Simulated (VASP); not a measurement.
Sn8O15 (a cell with a defect): single point with LDA

Sn8O15 (a cell with a defect):

```
CELL_PARAMETERS angstrom
4.82746 4.82746 0.00000
-4.82746 4.82746 0.00000
0.00000 0.00000 6.47591
ATOMIC_POSITIONS crystal
Sn 0.98247 0.49944 0.23197
Sn 0.50060 0.99890 0.25236
Sn 0.00579 0.99954 0.00049
Sn 0.48311 0.49892 0.00063
Sn 0.98094 0.49994 0.76867
Sn 0.50154 0.99948 0.74922
Sn 0.00311 0.99900 0.50090
Sn 0.53270 0.49980 0.50091
O 0.01258 0.79956 0.25293
O 0.49332 0.31042 0.25804
O 0.00401 0.19912 0.25356
O 0.48357 0.68769 0.25804
O 0.31069 0.00330 0.00040
O 0.78686 0.50405 0.00099
O 0.18295 0.49531 0.99968
O 0.69783 0.99587 0.00143
O 0.01151 0.80003 0.74815
O 0.49517 0.31022 0.74426
O 0.00385 0.19918 0.74827
O 0.48892 0.68824 0.74376
O 0.30750 0.00445 0.50102
O 0.83482 0.50293 0.49994
O 0.69723 0.99423 0.50030
```

```yaml
Program: VASP 6.6.1
Task: single point
Functional: LDA
Potentials_or_basis: VASP PAW LDA potentials, release 64 (Sn_d, O)
Cutoff: 520 eV
k_mesh: 1 × 1 × 1, shifted
Occupations: fermi-dirac, width 0.01 eV
Spin: no spin polarisation
```

- Largest force: 0.265 eV/Å

Forces in eV/Å, atoms in the order of the input:
```
Sn  -0.150 -0.103 -0.175
Sn  -0.036 -0.016  0.019
Sn   0.022  0.023  0.053
Sn   0.014  0.024  0.046
Sn  -0.124 -0.125  0.199
Sn  -0.009 -0.042 -0.018
Sn   0.009  0.018 -0.050
Sn   0.137  0.146 -0.046
O   -0.134  0.012 -0.015
O   -0.021  0.093 -0.030
O    0.078 -0.067 -0.028
O    0.142  0.029  0.013
O    0.088  0.051  0.001
O    0.103  0.069  0.007
O   -0.093 -0.064 -0.015
O   -0.074 -0.044 -0.026
O   -0.094 -0.009  0.033
O   -0.064  0.106 -0.013
O    0.048 -0.069 -0.009
O    0.098 -0.051  0.006
O    0.097  0.035  0.015
O    0.049  0.024  0.019
O   -0.085 -0.040  0.015
```

Levels at points of the mesh, in eV from the Fermi level:
| k point | band 97 | band 98 | band 99 | band 100 | band 101 | band 102 | band 103 | band 104 |
| --- | --- | --- | --- | --- | --- | --- | --- | --- |
| (0.25, 0.25, 0.25) | -0.73 | -0.67 | -0.59 | -0.29 | 1.60 | 3.13 | 3.44 | 3.80 |

It took 5.3 min on 1 thread of Intel Xeon 8481C (shared host), peak memory 0.33 GiB.

Caveat: the cell carries a net charge on a neutralising background, which shifts energy and pressure; the cell is charged against a uniform background, so pressure and absolute levels hang on convention; spin-orbit coupling is left out, which moves the levels of the heavy elements.
